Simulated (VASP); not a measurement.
Runs of VASP 6.6.1 on I. The structure is monoclinic, space group C2/m (No. 12). Conventional cell: a = 5.077 Å, b = 7.413 Å, c = 2.880 Å, α = 90.00°, β = 124.24°, γ = 90.00°. Within 3.8 Å of I (site symmetry 2/m) lie 2 I at 2.88 Å. 

```tsv
task	level	potentials or basis	cell	k mesh	cutoff (eV)	smearing	grid for exact exchange (PRECFOCK)	share of exact exchange	screening parameter	gap on the mesh (eV)	pressure (GPa)	relaxed volume (Å³/atom)
relaxation of cell and atoms	revPBE	VASP PAW PBE potentials, release 64 (I)	relaxed	7 × 7 × 11	600	fermi-dirac 0.05 eV	-	-	-	none	0.0	95.00
single point	PBE0	VASP PAW PBE potentials, release 64 (I)	as given	4 × 4 × 6	520	fermi-dirac 0.05 eV	Normal	0.25	-	none	-0.1	-
single point	LDA	VASP PAW LDA potentials, release 64 (I)	as given	7 × 7 × 11	520	gaussian 0.1 eV	-	-	-	none	-1.3	-
single point	HSE06	VASP PAW PBE potentials, release 64 (I)	as given	4 × 4 × 6	520	fermi-dirac 0.05 eV	Normal	0.25	0.2079 1/Å	none	0.1	-
single point	PBEsol	VASP PAW PBE potentials, release 64 (I)	as given	7 × 7 × 11	520	fermi-dirac 0.05 eV	-	-	-	none	-0.4	-
single point	PBEsol	VASP PAW PBE potentials, release 64 (I)	as given	4 × 4 × 6	520	fermi-dirac 0.05 eV	-	-	-	none	(a)	-
relaxation of cell and atoms	BLYP	VASP PAW PBE potentials, release 64 (I)	relaxed	7 × 7 × 11	600	fermi-dirac 0.05 eV	-	-	-	none	0.0	124.03
single point	r2SCAN	VASP PAW PBE potentials, release 64 (I)	as given	4 × 4 × 6	520	fermi-dirac 0.05 eV	-	-	-	none	0.3	-
single point	PBE	VASP PAW PBE potentials, release 64 (I)	as given	7 × 7 × 11	520	gaussian 0.01 eV	-	-	-	none	1.0	-
single point	RPBE	VASP PAW PBE potentials, release 64 (I)	as given	7 × 7 × 11	520	gaussian 0.02 eV	-	-	-	none	(b)	-
single point	r2SCAN0	VASP PAW PBE potentials, release 64 (I)	as given	4 × 4 × 6	520	fermi-dirac 0.05 eV	Normal	0.25	-	none	-0.4	-
```

Alike in all rows: no spin polarisation.

Task: Fill in the values left out.

Result: (a) -0.5; (b) 2.3.

Caveats: some runs use coarse meshes; spin-orbit coupling is left out, which moves the levels of the heavy elements; an odd number of electrons without spin polarisation forces a metal; a magnetic or distorted state may lie lower; the PAW data sets were made with another functional, which shifts forces and pressure a little (at least some runs); the volume moved by over 15 % at a fixed basis, so the end points are rough (at least some runs).

A k mesh can miss the band edges, and the runs leave out spin-orbit coupling on I.

A gap of «none» marks levels without a gap at the run's occupations.

Cost: 10 of the runs behind this (VASP) took 8.3 s to 9.2 min of wall time each (median 3 min), on one MPI rank of various AMD EPYC and Intel Xeon processors. Of these: PBEsol single point (2 runs), 8.3 to 35 s each; LDA single point, 2.8 min; PBE single point, 2.9 min; PBE0 single point, 6.6 min; r2SCAN0 single point, 6.7 min; revPBE cell relaxation, 9.2 min. Launch command: `mpirun -np 1 vasp_std > vasp.out`. The times give a sense of scale, and aren't a controlled comparison. The hosts were shared with other jobs, which can slow a run.
